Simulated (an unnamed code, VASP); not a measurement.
**BP: VASP beside the unnamed code**

File POSCAR:

```
BP
1.0
    0.0000000000      2.3327120000      2.3327120000
    2.3327120000      0.0000000000      2.3327120000
    2.3327120000      2.3327120000      0.0000000000
P B
1 1
Direct
    0.5000000000      0.5000000000      0.5000000000
    0.0000000000      0.0000000000      0.0000000000
```

The input INCAR.step1:

```
  ALGO = Normal
  EDIFF = 1E-5
  ENCUT = 550
  GGA = PE
  GGA_COMPAT = F
  ISMEAR = -1
  LASPH = T
  LCHARG = F
  LREAL = F
  LWAVE = T
  NBANDS = 11
  NELM = 120
  PREC = Accurate
  SIGMA = 0.0865
```

INCAR.step2

```
  ALGO = Normal
  EDIFF = 1E-6
  ENCUT = 550
  GGA_COMPAT = F
  ISIF = 2
  ISMEAR = -1
  ISTART = 1
  LASPH = T
  LCHARG = F
  LMIXTAU = T
  LREAL = F
  LWAVE = F
  METAGGA = R2SCAN
  NBANDS = 11
  NELM = 120
  PREC = Accurate
  SIGMA = 0.0865
```

KPOINTS

```
k-points
0
Gamma
  12 12 12
```

Input for the unnamed code:

```yaml
crystal:
  lattice:
    - [0.0, 2.332712, 2.332712]
    - [2.332712, 0.0, 2.332712]
    - [2.332712, 2.332712, 0.0]
  atoms:
    - { symbol: P, position: [0.5, 0.5, 0.5] }
    - { symbol: B, position: [0.0, 0.0, 0.0] }
  symmetry: { tolerance: 0.0003 }
kpoints:
  mp_grid: { grid: [12, 12, 12], shift: [0, 0, 0] }
  band_path:
    path:
      - [0.0, 0.0, 0.0]
      - [0.5, 0.0, 0.5]
      - [0.625, 0.25, 0.625]
      - [0.375, 0.375, 0.75]
      - [0.0, 0.0, 0.0]
      - [0.5, 0.5, 0.5]
      - [0.5, 0.25, 0.75]
      - [0.5, 0.0, 0.5]
    npoints: 8
magnetization:
  spin_polarized: false
scf:
  occupations: { method: fermi_dirac, width: 0.0865 }
  lower_state_search: "off"
  max_iter: 200
hamiltonian:
  pseudopotentials: { kind: paw }
  xc: r2scan
basis:
  ecutwfc: 500
  fft_grid_basis: typed
output:
  forces: true
  stress: true
  eigenvalues: true
  bader: true
  populations: true
  elf: true
  write_potential: true
  volumetric_format: npy
  dos:
    e_range: [-12, 8]
    de: 0.05
    projected: { site_lists: { B: [B], P: [P] } }
checkpoint:
  read: saved_state
```

Alike in both runs: task single point; functional r2SCAN; k mesh 12 × 12 × 12; occupations fermi-dirac, width 0.0865 eV; no spin polarisation.

```csv
,VASP,unnamed code
version,VASP 6.6.1,unnamed code
potentials or method,"VASP PAW PBE potentials, release 64 (P, B), cutoff 550 eV",PAW plane waves
valence electrons in the cell,8,8
```

VASP gave:

| Item | Value |
| --- | --- |
| pressure (GPa) | -23.7 |

Estimate the unnamed code's values.

pressure (GPa): -23.6.

VASP's potentials were made for PBE, not for r2SCAN.
